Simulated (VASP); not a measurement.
# SiO2 (P4_2/mnm) in VASP: further runs

The runs below take SiO2 through single point, with PBE.

Everything below comes from runs of VASP 6.6.1. Logs are shortened: lines on timing, memory, paths and dates and some standing lists are left out, and cuts for length are marked.

## (1) The cell of the first run

It takes space group P4_2/mnm (No. 136, tetragonal). Conventional cell: a = 4.232 Å, b = 4.232 Å, c = 2.692 Å, α = 90.00°, β = 90.00°, γ = 90.00°. Si (site symmetry mmm) has 6 O at 1.77 to 1.84 Å within 2.4 Å. O (site symmetry m2m) has 3 Si at 1.77 to 1.84 Å and 1 O at 2.31 Å within 2.4 Å.

## (2) Single point, PBE

INCAR

```
ALGO = Normal
EDIFF = 1E-6
ENCUT = 600
GGA = PE
GGA_COMPAT = False
ISIF = 2
ISMEAR = 0
LASPH = True
LCHARG = False
LREAL = False
LWAVE = False
NBANDS = 25
NELM = 120
PREC = Accurate
SIGMA = 0.1
```

KPOINTS

```
k-points
0
Gamma
  6 6 8
```

POSCAR

```
SiO2
1.0
    4.2324967425      0.0000000000      0.0000000000
    0.0000000000      4.2324967425      0.0000000000
    0.0000000000      0.0000000000      2.6916670131
Si O
2 4
Direct
    0.0000000000      0.0000000000      0.0000000000
    0.5000000000      0.5000000000      0.5000000000
    0.3069928218      0.3069928218      0.0000000000
    0.6930071782      0.6930071782      0.0000000000
    0.1930071782      0.8069928218      0.5000000000
    0.8069928218      0.1930071782      0.5000000000
```

Potentials or basis: VASP PAW PBE potentials, release 64 (Si, O).

Started as:

```console
> cat potpaw_PBE.64/Si/POTCAR potpaw_PBE.64/O/POTCAR > POTCAR
> mpirun -np 1 vasp_std > vasp.out
```

OUTCAR:

```text
EDIFF = 1E-6
   ENCUT = 600
   GGA = PE
   ISIF = 2
   ISMEAR = 0
   LASPH = True
   LREAL = False
   NELM = 120
   PREC = Accurate

 ion  position               nearest neighbor table
   1  0.000  0.000  0.000-   5 1.77   6 1.77   5 1.77   6 1.77   3 1.84   4 1.84
   2  0.500  0.500  0.500-   3 1.77   4 1.77   3 1.77   4 1.77   5 1.84   6 1.84
   3  0.307  0.307  0.000-   2 1.77   2 1.77   1 1.84
   4  0.693  0.693  0.000-   2 1.77   2 1.77   1 1.84
   5  0.193  0.807  0.500-   1 1.77   1 1.77   2 1.84
   6  0.807  0.193  0.500-   1 1.77   1 1.77   2 1.84

  LATTYP: Found a simple tetragonal cell.
 ALAT       =     4.2324967425
 C/A-ratio  =     0.6359525304

  Lattice vectors:

 A1 = (   4.2324967425,   0.0000000000,   0.0000000000)
 A2 = (   0.0000000000,   4.2324967425,   0.0000000000)
 A3 = (   0.0000000000,   0.0000000000,   2.6916670131)

Analysis of symmetry for initial positions (statically):
=====================================================================
 Subroutine PRICEL returns:
 Original cell was already a primitive cell.

 Routine SETGRP: Setting up the symmetry group for a
 simple tetragonal supercell.

 Subroutine GETGRP returns: Found 16 space group operations
 (whereof  8 operations were pure point group operations)
 out of a pool of 16 trial point group operations.

The static configuration has the point symmetry D_2h.
 The point group associated with its full space group is D_4h.

Analysis of symmetry for dynamics (positions and initial velocities):
=====================================================================
 Subroutine PRICEL returns:
 Original cell was already a primitive cell.

 Routine SETGRP: Setting up the symmetry group for a
 simple tetragonal supercell.

 Subroutine GETGRP returns: Found 16 space group operations
 (whereof  8 operations were pure point group operations)
 out of a pool of 16 trial point group operations.

The dynamic configuration has the point symmetry D_2h.
 The point group associated with its full space group is D_4h.

 Subroutine INISYM returns: Found 16 space group operations
 (whereof  8 operations are pure point group operations),
 and found     1 'primitive' translations

----------------------------------------------------------------------------------------

                                     Primitive cell

  volume of cell :      48.2186

  direct lattice vectors                    reciprocal lattice vectors
     4.232496743  0.000000000  0.000000000     0.236267164  0.000000000  0.000000000
     0.000000000  4.232496743  0.000000000     0.000000000  0.236267164  0.000000000
     0.000000000  0.000000000  2.691667013     0.000000000  0.000000000  0.371516980

  length of vectors
     4.232496743  4.232496743  2.691667013     0.236267164  0.236267164  0.371516980

  position of ions in fractional coordinates (direct lattice)
     0.000000000  0.000000000  0.000000000
     0.500000000  0.500000000  0.500000000
     0.306992822  0.306992822  0.000000000
     0.693007178  0.693007178  0.000000000
     0.193007178  0.806992822  0.500000000
     0.806992822  0.193007178  0.500000000

  ion indices of the primitive-cell ions
   primitive index   ion index
                 1           1
                 2           2
                 3           3
                 4           4
                 5           5
                 6           6

----------------------------------------------------------------------------------------

 KPOINTS: k-points

Automatic generation of k-mesh.
 Grid dimensions read from file:
 generate k-points for:    6    6    8

 Generating k-lattice:

  Cartesian coordinates                     Fractional coordinates (reciprocal lattice)
     0.039377861  0.000000000  0.000000000     0.166666667  0.000000000  0.000000000
     0.000000000  0.039377861  0.000000000     0.000000000  0.166666667  0.000000000
     0.000000000  0.000000000  0.046439623     0.000000000  0.000000000  0.125000000

  Length of vectors
     0.039377861  0.039377861  0.046439623

  Shift w.r.t. Gamma in fractional coordinates (k-lattice)
     0.000000000  0.000000000  0.000000000

 Subroutine IBZKPT returns following result:
 ===========================================

 Found     50 irreducible k-points:

 Following reciprocal coordinates:
            Coordinates               Weight
  0.000000  0.000000  0.000000      1.000000
  0.166667  0.000000  0.000000      4.000000
  0.333333  0.000000  0.000000      4.000000
  0.500000  0.000000  0.000000      2.000000
  0.166667  0.166667  0.000000      4.000000
  0.333333  0.166667  0.000000      8.000000
[... 16 lines left out ...]
  0.333333  0.000000  0.250000      8.000000
  0.500000  0.000000  0.250000      4.000000
 [... further k-points ...]
   k-points           NKPTS =     50   k-points in BZ     NKDIM =     50   number of bands    NBANDS=     25
   number of dos      NEDOS =    301   number of ions     NIONS =      6
   total plane-waves  NPLWV =  31104
   dimension x,y,z NGX =    36 NGY =   36 NGZ =   24
   dimension x,y,z NGXF=    72 NGYF=   72 NGZF=   48
   ions per type =               2   4
   NGX,Y,Z   is equivalent  to a cutoff of  14.14, 14.14, 14.82 a.u.
   NGXF,Y,Z  is equivalent  to a cutoff of  28.28, 28.28, 29.65 a.u.
 SYSTEM =  unknown system
   PREC   = accura    normal or accurate (medium, high low for compatibility)
   ISTART =      0    job   : 0-new  1-cont  2-samecut
   ICHARG =      2    charge: 1-file 2-atom 10-const
   ISPIN  =      1    spin polarized calculation?
   LNONCOLLINEAR =      F non collinear calculations
   LSORBIT =      F    spin-orbit coupling
   LASPH  =      T    aspherical Exc in radial PAW
   ENCUT  =  600.0 eV  44.10 Ry    6.64 a.u.   8.45  8.45  5.38*2*pi/ulx,y,z
   NELM   =    120;   NELMIN=  2; NELMDL= -5     # of ELM steps
   EDIFF  = 0.1E-05   stopping-criterion for ELM
   LREAL  =      F    real-space projection
   EDIFFG = 0.1E-04   stopping-criterion for IOM
   NSW    =      0    number of steps for IOM
   IBRION =     -1    ionic relax: 0-MD 1-quasi-New 2-CG
   NFREE  =      0    steps in history (QN), initial steepest desc. (CG)
   ISIF   =      2    stress and relaxation
   ISYM   =      2    0-nonsym 1-usesym 2-fastsym
   POTIM  = 0.5000    time-step for ionic-motion
   TEBEG  =    0.0;   TEEND  =   0.0 temperature during run
   PSTRESS=    0.0 pullay stress
   NELECT =      32.0000    total number of electrons
   NUPDOWN=      -1.0000    fix difference up-down
   EMIN   =  10.00;   EMAX   =-10.00  energy-range for DOS
   EFERMI =   0.00;   METHOD = LEGACY
   ISMEAR =     0;   SIGMA  =   0.10  broadening in eV -4-tet -1-fermi 0-gaus
   EFERMI_NEDOS =   21; number of points for ismear=-14 and -15
   IALGO  =     38    algorithm
   IMIX   =      4    mixing-type and parameters
     AMIX     =   0.40;   BMIX     =  1.00
     AMIX_MAG =   1.60;   BMIX_MAG =  1.00
  volume/ion in A,a.u.               =       8.04        54.23
  Fermi-wavevector in a.u.,A,eV,Ry     =   1.427973  2.698477 27.743729  2.039107
  Thomas-Fermi vector in A             =   2.548085
   LORBIT       =      0    0 simple, 1 ext, 2 COOP (PROOUT), +10 PAW based schemes
   GGA     = PE    functional components
   LHFCALC =     F    Hartree Fock is set to
   AEXX    =    0.0000 exact exchange contribution
   IVDW    =     0    specifies the selected vdW correction
   LEPSILON=     F    determine dielectric tensor
   LRPA    =     F    only Hartree local field effects (RPA)
 non-spin polarized calculation
 Gauss-broadening in eV      SIGMA  =   0.10
  energy-cutoff  :      600.00
  volume of cell :       48.22
 maximum number of plane-waves:      1634
 NGX is ok and might be reduce to    36
   NGX = 17   NGY = 17   NGZ = 11

 number of electron      32.0000007 magnetization

 Free energy of the ion-electron system (eV)
  ---------------------------------------------------
  ext. energy  EPLUGINS =         0.00000000
  ---------------------------------------------------
  free energy    TOTEN  =       -46.33089657 eV

  energy without entropy =      -46.33089657  energy(sigma->0) =      -46.33089657

 E-fermi :   8.1860     XC(G=0): -12.0865

 val. band max:        7.7474119749   @ k =   0.0000   0.0000   0.0000
 cond. band min:      12.7903951514   @ k =   0.0000   0.0000   0.0000
 fundamental gap:      5.0429831765
 Fermi energy:         8.1859878867

 k-point     1 :       0.0000    0.0000    0.0000
  band No.  band energies     occupation
      1     -14.4745      2.00000
      2     -11.0058      2.00000
      3     -11.0058      2.00000
      4     -10.8464      2.00000
      5      -2.8650      2.00000
      6       1.5146      2.00000
[... 17 lines left out ...]
     24      21.4640      0.00000
     25      23.1187      0.00000

 k-point     2 :       0.1667    0.0000    0.0000
  band No.  band energies     occupation
      1     -14.3357      2.00000
      2     -11.6547      2.00000
      3     -10.9377      2.00000
      4     -10.4845      2.00000
      5      -2.6701      2.00000
      6       0.7767      2.00000
[... 17 lines left out ...]
     24      20.9619      0.00000
     25      22.9850      0.00000

 k-point     3 :       0.3333    0.0000    0.0000
  band No.  band energies     occupation
      1     -13.9305      2.00000
      2     -12.4965      2.00000
      3     -10.7559      2.00000
      4     -10.3895      2.00000
      5      -2.1337      2.00000
      6      -0.3292      2.00000
[... 552 lines left out ...]
 k-point    23 :       0.3333    0.0000    0.2500
  band No.  band energies     occupation
      1     -13.2097      2.00000
      2     -11.9696      2.00000
      3     -10.4997      2.00000
      4     -10.3330      2.00000
      5      -1.6800      2.00000
      6       0.1399      2.00000
[... 17 lines left out ...]
     24      20.4564      0.00000
     25      21.3818      0.00000

 k-point    24 :       0.5000    0.0000    0.2500
  band No.  band energies     occupation
      1     -12.6485      2.00000
      2     -12.6485      2.00000
      3     -10.3845      2.00000
      4     -10.3845      2.00000
      5      -0.7563      2.00000
      6      -0.7563      2.00000
[... 17 lines left out ...]
     24      20.5123      0.00000
     25      21.3012      0.00000

 [... further k-points ...]

------------------------ aborting loop because EDIFF is reached ----------------------------------------

  FORCE on cell =-STRESS in cart. coord.  units (eV):
  Direction    XX          YY          ZZ          XY          YZ          ZX
  --------------------------------------------------------------------------------------
  -------------------------------------------------------------------------------------
  Total        0.0065531      0.0065531      0.0388421      0.0000000      0.0000000      0.0000000
  in kB        0.2177421      0.2177421      1.2906213      0.0000000      0.0000000      0.0000000
  external PRESSURE =       0.5753685 kB  Pullay stress =       0.0000000 kB

 VOLUME and BASIS-vectors are now :
 -----------------------------------------------------------------------------
  energy-cutoff  :      600.00
  volume of cell :       48.22
      direct lattice vectors                 reciprocal lattice vectors
     4.232496743  0.000000000  0.000000000     0.236267164  0.000000000  0.000000000
     0.000000000  4.232496743  0.000000000     0.000000000  0.236267164  0.000000000
     0.000000000  0.000000000  2.691667013     0.000000000  0.000000000  0.371516980

 POSITION                                       TOTAL-FORCE (eV/Angst)
 -----------------------------------------------------------------------------------
      0.00000      0.00000      0.00000         0.000000     -0.000000     -0.000000
      2.11625      2.11625      1.34583         0.000000     -0.000000     -0.000000
      1.29935      1.29935      0.00000        -0.026346     -0.026346     -0.000000
      2.93315      2.93315      0.00000         0.026346      0.026346      0.000000
      0.81690      3.41559      1.34583         0.026346     -0.026346     -0.000000
      3.41559      0.81690      1.34583        -0.026346      0.026346     -0.000000
 -----------------------------------------------------------------------------------
    total drift:                                0.000000      0.000000     -0.000000

  FREE ENERGIE OF THE ION-ELECTRON SYSTEM (eV)
  ---------------------------------------------------
  free  energy   TOTEN  =       -46.3308965749 eV

  energy  without entropy=      -46.3308965749  energy(sigma->0) =      -46.33089657
```

It took 1.7 min on 1 thread of Intel Xeon 8481C, shared host; peak memory 0.2 GiB.

Results:

| Item | Value |
| --- | --- |
| Free energy | -46.3309 eV |
| Pressure | 0.1 GPa |
| Largest force | 0.037 eV/Å |
| Band gap on the k mesh | 5.04 eV |

Forces on the atoms (eV/Å):
```
Si   0.000  0.000  0.000
Si   0.000  0.000  0.000
O   -0.026 -0.026  0.000
O    0.026  0.026  0.000
O    0.026 -0.026  0.000
O   -0.026  0.026  0.000
```

Stress tensor (GPa, compression positive):
```
0.02 0.00 0.00
0.00 0.02 0.00
0.00 0.00 0.13
```

A k mesh can miss the band edges.

## (3) Single point, PBE

This run uses another cell than the first one, of 7.81 Å³/atom.

INCAR

```
PREC = Accurate
ENCUT = 600
EDIFF = 1E-6
ISMEAR = 0
SIGMA = 0.1
LREAL = F
LASPH = T
NELM = 120
ALGO = Normal
ISIF = 2
LWAVE = F
LCHARG = T
GGA = PE
LELF = T
LVHAR = T
NBANDS = 25
GGA_COMPAT = F
```

KPOINTS

```
regular mesh
0
Gamma
  4 4 6
```

POSCAR

```
SiO2
1.0
    4.1900000000      0.0000000000      0.0000000000
    0.0000000000      4.1900000000      0.0000000000
    0.0000000000      0.0000000000      2.6700000000
Si O
2 4
Direct
    0.0000000000      0.0000000000      0.0000000000
    0.5000000000      0.5000000000      0.5000000000
    0.3060000000      0.3060000000      0.0000000000
    0.6940000000      0.6940000000      0.0000000000
    0.1940000000      0.8060000000      0.5000000000
    0.8060000000      0.1940000000      0.5000000000
```

Potentials or basis: VASP PAW PBE potentials, release 64 (Si, O).

Started as:

```console
> cat potpaw_PBE.64/Si/POTCAR potpaw_PBE.64/O/POTCAR > POTCAR
> mpirun -np 1 vasp_std > vasp.out
```

Wall time 27 s (1 thread of Intel Xeon 8481C, shared host); peak memory 0.18 GiB.

Results (log left out):

```
Free energy            : -46.2921 eV
Pressure               : 8.4 GPa
Largest force          : 0.058 eV/Å
Band gap on the k mesh : 5.49 eV
```

Forces on the atoms (eV/Å):
```
Si   0.000  0.000  0.000
Si   0.000  0.000  0.000
O   -0.041 -0.041  0.000
O    0.041  0.041  0.000
O    0.041 -0.041  0.000
O   -0.041  0.041  0.000
```

Stress tensor (GPa, compression positive):
```
7.72 0.00 0.00
0.00 7.72 0.00
0.00 0.00 9.79
```

Levels at points of the mesh, in eV from the valence-band top:
```tsv
k point	band 14	band 15	band 16	band 17	band 18	band 19
(0.00, 0.00, 0.00)	-0.88	-0.88	0.00	5.49	6.71	8.47
(0.50, 0.00, 0.00)	-2.67	-1.06	-1.06	7.67	7.67	9.06
(0.50, 0.50, 0.00)	-2.65	-2.26	-2.26	7.36	7.36	10.03
(0.00, 0.00, 0.50)	-3.04	-2.66	-2.66	9.00	9.00	12.59
(0.50, 0.00, 0.50)	-2.27	-1.74	-1.74	8.71	8.71	9.78
(0.50, 0.50, 0.50)	-1.76	-1.54	-1.54	7.10	7.10	10.97
```

Caveat: the cell stands under pressure.
